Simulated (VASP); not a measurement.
# PbSe (P6_3mc) in VASP: a series of runs

The runs below take PbSe through relaxation of cell and atoms, relaxation of shape and atoms at fixed volume, with PBE.

Everything below comes from runs of VASP 6.6.1. Logs are shortened: lines on timing, memory, paths and dates and some standing lists are left out, and cuts for length are marked.

### Step 1. The cell of the first run

Symmetry: P6_3mc, No. 186, hexagonal system. Conventional cell: a = 4.267 Å, b = 4.267 Å, c = 7.928 Å, α = 90.00°, β = 90.00°, γ = 120.00°. Within 3.9 Å of Pb (site symmetry 3m) lie 6 Se at 2.96 to 3.39 Å. Within 4.0 Å of Se (site symmetry 3m) lie 6 Pb at 2.96 to 3.39 Å and 2 Se at 3.96 Å.

The cell was generated, and may not be a known phase.

### Step 2. Relaxation of cell and atoms, PBE

File INCAR:

```
PREC     = Accurate       # precision mode
ENCUT    = 600            # plane-wave cutoff, eV
EDIFF    = 1E-6           # SCF threshold, eV
ISMEAR   = 0              # smearing method
SIGMA    = 0.02           # smearing width, eV
LREAL    = F              # projectors in reciprocal space
LASPH    = T              # aspherical terms in the spheres
NELM     = 60             # most SCF steps
ALGO     = Normal         # electronic algorithm
ISIF     = 3              # what is computed and relaxed
LWAVE    = F              # write WAVECAR
LCHARG   = F              # write CHGCAR
GGA      = PE             # functional
IBRION   = 2              # ionic algorithm
NSW      = 100            # ionic steps
EDIFFG   = -0.01          # ionic threshold
```

File KPOINTS:

```
Automatic mesh
0
Gamma
  6 6 4
```

File POSCAR:

```
PbSe
1.0
    4.2672174000      0.0000000000      0.0000000000
   -2.1336087000      3.6955186000      0.0000000000
    0.0000000000      0.0000000000      7.9276944000
Pb Se
2 2
Direct
    0.6666667000      0.3333333000      0.2278590000
    0.3333333000      0.6666667000      0.7278590000
    0.0000000000      0.0000000000      0.5219900000
    0.0000000000      0.0000000000      0.0219900000
```

Potentials or basis: VASP PAW PBE potentials, release 64 (Pb_d, Se).

Launch:

```console
$ cat potpaw_PBE.64/Pb_d/POTCAR potpaw_PBE.64/Se/POTCAR > POTCAR
$ mpirun -np 1 vasp_std > vasp.out
```

OUTCAR:

```text
PREC = Accurate
   ENCUT = 600
   EDIFF = 1E-6
   ISMEAR = 0
   LREAL = F
   LASPH = T
   NELM = 60
   ISIF = 3
   GGA = PE
   IBRION = 2
   NSW = 100
   EDIFFG = -0.01

 ion  position               nearest neighbor table
   1  0.667  0.333  0.228-   4 2.96   4 2.96   4 2.96   3 3.39   3 3.39   3 3.39
   2  0.333  0.667  0.728-   3 2.96   3 2.96   3 2.96   4 3.39   4 3.39   4 3.39
   3  0.000  0.000  0.522-   2 2.96   2 2.96   2 2.96   1 3.39   1 3.39   1 3.39
   4  0.000  0.000  0.022-   1 2.96   1 2.96   1 2.96   2 3.39   2 3.39   2 3.39

  LATTYP: Found a hexagonal cell.
 ALAT       =     4.2672174000
 C/A-ratio  =     1.8578135719

  Lattice vectors:

 A1 = (   4.2672174000,   0.0000000000,   0.0000000000)
 A2 = (  -2.1336087000,   3.6955186000,   0.0000000000)
 A3 = (   0.0000000000,   0.0000000000,   7.9276944000)

Analysis of symmetry for initial positions (statically):
=====================================================================
 Subroutine PRICEL returns:
 Original cell was already a primitive cell.

 Routine SETGRP: Setting up the symmetry group for a
 hexagonal supercell.

 Subroutine GETGRP returns: Found 12 space group operations
 (whereof  6 operations were pure point group operations)
 out of a pool of 24 trial point group operations.

The static configuration has the point symmetry C_3v.
 The point group associated with its full space group is C_6v.

Analysis of symmetry for dynamics (positions and initial velocities):
=====================================================================
 Subroutine PRICEL returns:
 Original cell was already a primitive cell.

 Routine SETGRP: Setting up the symmetry group for a
 hexagonal supercell.

 Subroutine GETGRP returns: Found 12 space group operations
 (whereof  6 operations were pure point group operations)
 out of a pool of 24 trial point group operations.

The dynamic configuration has the point symmetry C_3v.
 The point group associated with its full space group is C_6v.

 Subroutine INISYM returns: Found 12 space group operations
 (whereof  6 operations are pure point group operations),
 and found     1 'primitive' translations

----------------------------------------------------------------------------------------

[... 91 lines left out ...]
   NELM   =     60;   NELMIN=  2; NELMDL= -5     # of ELM steps
   EDIFF  = 0.1E-05   stopping-criterion for ELM
   LREAL  =      F    real-space projection
   EDIFFG = -.1E-01   stopping-criterion for IOM
   NSW    =    100    number of steps for IOM
   IBRION =      2    ionic relax: 0-MD 1-quasi-New 2-CG
   NFREE  =      1    steps in history (QN), initial steepest desc. (CG)
   ISIF   =      3    stress and relaxation
   ISYM   =      2    0-nonsym 1-usesym 2-fastsym
   POTIM  = 0.5000    time-step for ionic-motion
   TEBEG  =    0.0;   TEEND  =   0.0 temperature during run
   PSTRESS=    0.0 pullay stress
   NELECT =      40.0000    total number of electrons
   NUPDOWN=      -1.0000    fix difference up-down
   EMIN   =  10.00;   EMAX   =-10.00  energy-range for DOS
   EFERMI =   0.00;   METHOD = LEGACY
   ISMEAR =     0;   SIGMA  =   0.02  broadening in eV -4-tet -1-fermi 0-gaus
   EFERMI_NEDOS =   21; number of points for ismear=-14 and -15
   IALGO  =     38    algorithm
   IMIX   =      4    mixing-type and parameters
     AMIX     =   0.40;   BMIX     =  1.00
     AMIX_MAG =   1.60;   BMIX_MAG =  1.00
  volume/ion in A,a.u.               =      31.25       210.91
  Fermi-wavevector in a.u.,A,eV,Ry     =   1.119711  2.115946 17.058331  1.253752
  Thomas-Fermi vector in A             =   2.256352
   LORBIT       =      0    0 simple, 1 ext, 2 COOP (PROOUT), +10 PAW based schemes
   GGA     = PE    functional components
   LHFCALC =     F    Hartree Fock is set to
   AEXX    =    0.0000 exact exchange contribution
   IVDW    =     0    specifies the selected vdW correction
   LEPSILON=     F    determine dielectric tensor
   LRPA    =     F    only Hartree local field effects (RPA)
 conjugate gradient relaxation of ions
 non-spin polarized calculation
 Gauss-broadening in eV      SIGMA  =   0.02
  energy-cutoff  :      600.00
  volume of cell :      125.02
 maximum number of plane-waves:      4220
 NGX is ok and might be reduce to    36

 number of electron      40.0000000 magnetization

 Free energy of the ion-electron system (eV)
  ---------------------------------------------------
  ext. energy  EPLUGINS =         0.00000000
  ---------------------------------------------------
  free energy    TOTEN  =       -16.08617652 eV

  energy without entropy =      -16.08617652  energy(sigma->0) =      -16.08617652

 E-fermi :   3.8826     XC(G=0):  -9.0974

 val. band max:        3.7816741158   @ k =   0.0000   0.0000   0.0000
 cond. band min:       4.5063065523   @ k =   0.5000   0.0000   0.0000
 fundamental gap:      0.7246324365
 Fermi energy:         3.8825598566

 k-point     1 :       0.0000    0.0000    0.0000
  band No.  band energies     occupation
      1     -12.6246      2.00000
      2     -12.6246      2.00000
      3     -12.6207      2.00000
      4     -12.6207      2.00000
      5     -12.5908      2.00000
      6     -12.5852      2.00000
[... 556 lines left out ...]
     23       8.2714      0.00000
     24       8.2714      0.00000

------------------------ aborting loop because EDIFF is reached ----------------------------------------

  FORCE on cell =-STRESS in cart. coord.  units (eV):
  Direction    XX          YY          ZZ          XY          YZ          ZX
  --------------------------------------------------------------------------------------
  -------------------------------------------------------------------------------------
  Total        0.0270478      0.0270478     -0.0156905      0.0000000      0.0000000      0.0000000
  in kB        0.3466377      0.3466377     -0.2010853      0.0000000      0.0000000      0.0000000
  external PRESSURE =       0.1640634 kB  Pullay stress =       0.0000000 kB

 VOLUME and BASIS-vectors are now :
 -----------------------------------------------------------------------------
  energy-cutoff  :      600.00
  volume of cell :      125.02
      direct lattice vectors                 reciprocal lattice vectors
     4.267217400  0.000000000  0.000000000     0.234344751  0.135299008  0.000000000
    -2.133608700  3.695518600  0.000000000     0.000000000  0.270598016  0.000000000
     0.000000000  0.000000000  7.927694400     0.000000000  0.000000000  0.126140079

 POSITION                                       TOTAL-FORCE (eV/Angst)
 -----------------------------------------------------------------------------------
      2.13361      1.23184      1.80640         0.000000      0.000000      0.004029
     -0.00000      2.46368      5.77024        -0.000000     -0.000000      0.004029
      0.00000      0.00000      4.13818        -0.000000     -0.000000     -0.004029
      0.00000      0.00000      0.17433        -0.000000     -0.000000     -0.004029
 -----------------------------------------------------------------------------------
    total drift:                                0.000031     -0.000018      0.000485

  FREE ENERGIE OF THE ION-ELECTRON SYSTEM (eV)
  ---------------------------------------------------
  free  energy   TOTEN  =       -16.0861765227 eV

  energy  without entropy=      -16.0861765227  energy(sigma->0) =      -16.08617652

 reached required accuracy - stopping structural energy minimisation
```

CONTCAR:

```text
PbSe
   1.00000000000000
     4.2672173999999998    0.0000000000000000    0.0000000000000000
    -2.1336086999999999    3.6955186000000002    0.0000000000000000
     0.0000000000000000    0.0000000000000000    7.9276944000000000
  Pb              Se
     2     2
Direct
     0.6666667000000004    0.3333332999999996    0.2278590000000023
     0.3333332999999996    0.6666667000000004    0.7278590000000023
     0.0000000000000000    0.0000000000000000    0.5219900000000024
     0.0000000000000000    0.0000000000000000    0.0219900000000024

  0.00000000E+00  0.00000000E+00  0.00000000E+00
  0.00000000E+00  0.00000000E+00  0.00000000E+00
  0.00000000E+00  0.00000000E+00  0.00000000E+00
  0.00000000E+00  0.00000000E+00  0.00000000E+00
```

Wall time 71 s (1 thread of Oxide Virtual Turin-like, shared host); peak memory 0.27 GiB.

What came out:

```
Free energy                  : -16.0862 eV
Pressure after relaxing      : 0.0 GPa
Largest force after relaxing : 0.004 eV/Å
Band gap on the k mesh       : 0.72 eV
```

Forces on the atoms (eV/Å):
```
Pb   0.000  0.000  0.004
Pb   0.000  0.000  0.004
Se   0.000  0.000 -0.004
Se   0.000  0.000 -0.004
```

Final structure:
```yaml
crystal:
  lattice:
    - [4.26722, 0.00000, 0.00000]
    - [-2.13361, 3.69552, 0.00000]
    - [0.00000, 0.00000, 7.92769]
  atoms:
    - { symbol: Pb, position: [0.66667, 0.33333, 0.22786] }
    - { symbol: Pb, position: [0.33333, 0.66667, 0.72786] }
    - { symbol: Se, position: [0.00000, 0.00000, 0.52199] }
    - { symbol: Se, position: [0.00000, 0.00000, 0.02199] }
```

Caveat: the relaxation stopped at its first step, so nothing moved; spin-orbit coupling is left out, which moves the levels of the heavy elements. A k mesh can miss the band edges.

### Step 3. Relaxation of shape and atoms at fixed volume, PBE (32.19 Å³/atom)

This run uses another cell than the first one, of 32.19 Å³/atom.

File INCAR:

```
ALGO = Normal ; EDIFF = 1E-6
EDIFFG = -0.01 ; ENCUT = 600
GGA = PE ; IBRION = 2
ISIF = 4 ; ISMEAR = 0
LASPH = T ; LCHARG = F
LREAL = F ; LWAVE = F
NELM = 80 ; NSW = 50
PREC = Accurate ; SIGMA = 0.02
```

File KPOINTS:

```
k-points
0
Gamma
  6 6 4
```

File POSCAR:

```
PbSe
1.0
    4.3094697832      0.0000000000      0.0000000000
   -2.1547348916      3.7321103091      0.0000000000
    0.0000000000      0.0000000000      8.0061915288
Pb Se
2 2
Direct
    0.6666666667      0.3333333333      0.2278590000
    0.3333333333      0.6666666667      0.7278590000
    0.0000000000      0.0000000000      0.5219900000
    0.0000000000      0.0000000000      0.0219900000
```

Potentials or basis: VASP PAW PBE potentials, release 64 (Pb_d, Se).

Launch:

```console
$ cat potpaw_PBE.64/Pb_d/POTCAR potpaw_PBE.64/Se/POTCAR > POTCAR
$ mpirun -np 1 vasp_std > vasp.out
```

It took 4.2 min on 1 thread of Oxide Virtual Turin-like, shared host; peak memory 0.28 GiB.

Results (log left out):

| Item | Value |
| --- | --- |
| Free energy | -16.0786 eV |
| Energy gained by relaxing | 1.5 meV/atom |
| Ionic steps | 7 |
| Pressure after relaxing | -0.6 GPa |
| Largest force after relaxing | 0.010 eV/Å |
| Band gap on the k mesh | 0.89 eV (least direct gap 0.91 eV) |

Forces in eV/Å, atoms in the order of the input:
```
Pb   0.000  0.000  0.010
Pb   0.000  0.000  0.010
Se   0.000  0.000 -0.010
Se   0.000  0.000 -0.010
```

Step by step:
```csv
step,energy change (eV),largest force (eV/Å),pressure (GPa),volume (Å³)
1,0.0000,0.1022,-1.16,128.77
2,-0.0019,0.0796,-1.07,128.77
3,-0.0039,0.0304,-0.88,128.77
4,-0.0040,0.0175,-0.83,128.77
5,-0.0051,0.0094,-0.76,128.77
6,-0.0059,0.0046,-0.63,128.77
7,-0.0059,0.0098,-0.59,128.77
```

Final structure:
```xyz
4
Lattice="4.2969 0.0000 0.0000 -2.1485 3.7213 0.0000 0.0000 0.0000 8.0529" Properties=species:S:1:pos:R:3 pbc="T T T"
Pb    2.1485    1.2404    1.8040
Pb    0.0000    2.4808    5.8304
Se    0.0000    0.0000    4.2345
Se    0.0000    0.0000    0.2081
```

Levels at points of the mesh, in eV from the valence-band top:
```
           k point  band 17  band 18  band 19  band 20  band 21  band 22  band 23  band 24
(0.00, 0.00, 0.00)    -1.01    -0.53    -0.53    -0.04     1.76     2.99     2.99     3.85
(0.50, 0.00, 0.00)    -2.02    -1.08    -0.68    -0.01     0.89     2.02     2.81     4.39
(0.00, 0.00, 0.50)    -0.79    -0.79    -0.78    -0.78     3.06     3.06     3.69     3.69
(0.50, 0.00, 0.50)    -1.62    -1.62    -1.43    -1.43     2.37     2.37     4.07     4.07
```

Caveat: spin-orbit coupling is left out, which moves the levels of the heavy elements. A k mesh can miss the band edges.

### Step 4. Relaxation of shape and atoms at fixed volume, PBE (33.13 Å³/atom)

This run uses another cell than the first one, of 33.13 Å³/atom.

File INCAR:

```
SYSTEM = PbSe
  PREC = Accurate
  ENCUT = 600
  EDIFF = 1E-7
  ISMEAR = 0
  SIGMA = 0.02
  LREAL = .False.
  LASPH = .True.
  NELM = 100
  ALGO = Normal
  ISIF = 4
  LWAVE = .False.
  LCHARG = .False.
  GGA = PE
  IBRION = 2
  NSW = 50
  EDIFFG = -0.01
```

File KPOINTS:

```
regular mesh
0
Gamma
  6 6 4
  0 0 0
```

File POSCAR:

```
PbSe
1.0
    4.3352798237      0.0000000000      0.0000000000
   -2.1676399119      3.7544624599      0.0000000000
    0.0000000000      0.0000000000      8.1415674758
Pb Se
2 2
Direct
    0.6666666667      0.3333333333      0.2238990675
    0.3333333333      0.6666666667      0.7238990675
    0.0000000000      0.0000000000      0.5259499325
    0.0000000000      0.0000000000      0.0259499325
```

Launch:

```console
$ cat potpaw_PBE.64/Pb_d/POTCAR potpaw_PBE.64/Se/POTCAR > POTCAR
$ mpirun -np 1 vasp_std > vasp.out
```

Run time: 5 min. Hardware: 1 thread of Oxide Virtual Turin-like, shared host; peak memory 0.3 GiB.

The run converged. Its results:

| Quantity | Value |
| --- | --- |
| Free energy | -16.0589 eV |
| Energy gained by relaxing | 1.5 meV/atom |
| Ionic steps | 6 |
| Pressure after relaxing | -1.0 GPa |
| Largest force after relaxing | 0.008 eV/Å |
| Band gap on the k mesh | 0.98 eV (least direct gap 1.07 eV) |

Forces on the atoms (eV/Å):
```
Pb   0.000  0.000  0.008
Pb   0.000  0.000  0.008
Se   0.000  0.000 -0.008
Se   0.000  0.000 -0.008
```

Step by step:
```tsv
step	energy change (eV)	largest force (eV/Å)	pressure (GPa)	volume (Å³)
1	0.0000	0.1066	-1.62	132.52
2	-0.0019	0.0818	-1.52	132.52
3	-0.0043	0.0193	-1.28	132.52
4	-0.0044	0.0035	-1.22	132.52
5	-0.0054	0.0004	-1.15	132.52
6	-0.0061	0.0082	-1.04	132.52
```

Final structure:
```
Pb Se
1.0
     4.31585    0.00000    0.00000
    -2.15792    3.73763    0.00000
     0.00000    0.00000    8.21506
Pb Se
2 2
Direct
  0.66667 0.33333 0.22035
  0.33333 0.66667 0.72035
  0.00000 0.00000 0.52950
  0.00000 0.00000 0.02950
```

Levels at points of the mesh, in eV from the valence-band top:
```
           k point  band 18  band 19  band 20  band 21  band 22  band 23
(0.00, 0.00, 0.00)    -0.57    -0.57    -0.12     1.79     3.06     3.06
(0.50, 0.00, 0.00)    -1.14    -0.77    -0.09     0.98     2.02     2.94
(0.00, 0.00, 0.50)    -0.79    -0.77    -0.77     2.92     2.92     3.69
(0.50, 0.00, 0.50)    -1.61    -1.37    -1.37     2.30     2.30     4.07
```

Caveat: spin-orbit coupling is left out, which moves the levels of the heavy elements. A k mesh can miss the band edges.

### Step 5. Relaxation of shape and atoms at fixed volume, PBE (34.38 Å³/atom)

This run uses another cell than the first one, of 34.38 Å³/atom.

File INCAR:

```
ALGO = Normal ; EDIFF = 1E-6
EDIFFG = -0.01 ; ENCUT = 600
GGA = PE ; IBRION = 2
ISIF = 4 ; ISMEAR = 0
LASPH = True ; LCHARG = False
LREAL = False ; LWAVE = False
NELM = 100 ; NSW = 50
PREC = Accurate ; SIGMA = 0.02
```

File KPOINTS:

```
k-points
0
Gamma
  6 6 4
```

File POSCAR:

```
PbSe
1.0
    4.3677128763      0.0000000000      0.0000000000
   -2.1838564382      3.7825503073      0.0000000000
    0.0000000000      0.0000000000      8.3237869054
Pb Se
2 2
Direct
    0.6666666667      0.3333333333      0.2202854330
    0.3333333333      0.6666666667      0.7202854330
    0.0000000000      0.0000000000      0.5295635670
    0.0000000000      0.0000000000      0.0295635670
```

Launch:

```console
$ cat potpaw_PBE.64/Pb_d/POTCAR potpaw_PBE.64/Se/POTCAR > POTCAR
$ mpirun -np 1 vasp_std > vasp.out
```

It took 4.8 min on 1 thread of Oxide Virtual Turin-like, shared host; peak memory 0.3 GiB.

Results (log left out):

```yaml
Free_energy: -16.0194 eV
Energy_gained_by_relaxing: 2.9 meV/atom
Ionic_steps: 7
Pressure_after_relaxing: -1.5 GPa
Band_gap_on_the_k_mesh: 1.07 eV (least direct gap 1.27 eV)
```

Step by step:
```csv
step,energy change (eV),largest force (eV/Å),pressure (GPa),volume (Å³)
1,0.0000,0.1526,-2.24,137.52
2,-0.0039,0.1138,-2.10,137.52
3,-0.0085,0.0261,-1.78,137.52
4,-0.0087,0.0020,-1.67,137.52
5,-0.0105,0.0051,-1.58,137.52
6,-0.0117,0.0131,-1.41,137.52
7,-0.0118,0.0015,-1.45,137.52
```

Final structure:
```xyz
4
Lattice="4.3351 0.0000 0.0000 -2.1675 3.7543 0.0000 0.0000 0.0000 8.4497" Properties=species:S:1:pos:R:3 pbc="T T T"
Pb    2.1675    1.2514    1.8246
Pb    0.0000    2.5028    6.0495
Se   -2.1675    3.7543    4.5113
Se    0.0000    0.0000    0.2865
```

Levels at points of the mesh, in eV from the valence-band top:
| k point | band 17 | band 18 | band 19 | band 20 | band 21 | band 22 | band 23 | band 24 |
| --- | --- | --- | --- | --- | --- | --- | --- | --- |
| (0.00, 0.00, 0.00) | -0.94 | -0.61 | -0.61 | -0.19 | 1.80 | 3.15 | 3.15 | 3.25 |
| (0.50, 0.00, 0.00) | -1.89 | -1.22 | -0.90 | -0.20 | 1.07 | 2.02 | 3.10 | 4.24 |
| (0.00, 0.00, 0.50) | -0.79 | -0.79 | -0.76 | -0.76 | 2.74 | 2.74 | 3.68 | 3.68 |
| (0.50, 0.00, 0.50) | -1.59 | -1.59 | -1.29 | -1.29 | 2.22 | 2.22 | 4.08 | 4.08 |

Caveat: spin-orbit coupling is left out, which moves the levels of the heavy elements. A k mesh can miss the band edges.

### Step 6. The runs side by side

| task | cell | gap on the mesh (eV) | pressure (GPa) | largest force (eV/Å) |
| --- | --- | --- | --- | --- |
| relaxation of cell and atoms | relaxed from a = 4.267, b = 4.267, c = 7.928 Å, angles 90.0, 90.0, 120.0°, 4 atoms, atomic positions A | 0.72 | 0.0 | - |
| relaxation of shape and atoms at fixed volume | relaxed from a = 4.309, b = 4.309, c = 8.006 Å, angles 90.0, 90.0, 120.0°, 4 atoms, atomic positions A | 0.89 | -0.6 | 0.01 |
| relaxation of shape and atoms at fixed volume | relaxed from a = 4.335, b = 4.335, c = 8.142 Å, angles 90.0, 90.0, 120.0°, 4 atoms, atomic positions B | 0.98 | -1.0 | 0.01 |
| relaxation of shape and atoms at fixed volume | relaxed from a = 4.368, b = 4.368, c = 8.324 Å, angles 90.0, 90.0, 120.0°, 4 atoms, atomic positions C | 1.07 | -1.5 | - |

Alike in all rows: level PBE; potentials or basis VASP PAW PBE potentials, release 64 (Pb_d, Se); no spin polarisation; k mesh 6 × 6 × 4; cutoff (eV) 600; smearing gaussian 0.02 eV.

Caveats: spin-orbit coupling is left out, which moves the levels of the heavy elements; the relaxation stopped at its first step, so nothing moved (at least some runs).

Absolute energies hang on the potentials; compare differences alone.
